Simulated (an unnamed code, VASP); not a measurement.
# Co: VASP beside the unnamed code

```
Co
1.0
     2.51902    0.00000    0.00000
    -1.25951    2.18153    0.00000
     0.00000    0.00000    8.24687
Co
4
Direct
  0.66667 0.33333 0.75000
  0.00000 0.00000 0.50000
  0.33333 0.66667 0.25000
  0.00000 0.00000 0.00000
```

Alike in both runs: task single point; functional PBE; dispersion D3(BJ); k mesh 12 × 12 × 4; occupations fermi-dirac, width 0.05 eV; collinear spin.

```csv
,VASP,unnamed code
version,VASP 6.6.1,unnamed code
potentials or method,"VASP PAW PBE potentials, release 64 (Co_sv)",unnamed-code PAW
plane-wave cutoff (eV),690,420
valence electrons in the cell,68,68
```

```tsv
	VASP	unnamed code	unnamed code less VASP
gap on the k mesh at the Fermi level (eV)	none	none	-
pressure (GPa)	-14.2	-13.0	+1.18
traceless stress, the component that is largest in VASP (GPa)	-2.04	-2.03	+0.007
net moment per atom (μB)	1.70	1.70	+0.001
size of the moment on the site where the two differ most (μB)	1.76	1.77	+0.010
```

Site moments also hang on the region over which each program counts them. A gap of «none» marks a metal or a gap that the smearing closes.

Cost of the runs:

|  | VASP | unnamed code |
| --- | --- | --- |
| wall time | not given | 15 s |
| run on | 1 core | 2 threads |
| processor | Intel Xeon 6975P-C (Granite Rapids) | Arm Neoverse V1 |
| launch command | `mpirun -np 1 vasp_std > vasp.out` | `dft run input.yaml --threads 2 --pin off --max-ram 5120MiB --backend cpu --events-out ev --progress --plain --runs-dir out` |

Each time is that of a single run on a shared host, so it is rough. A time includes anything else that the run computed. The unnamed code was a development build.
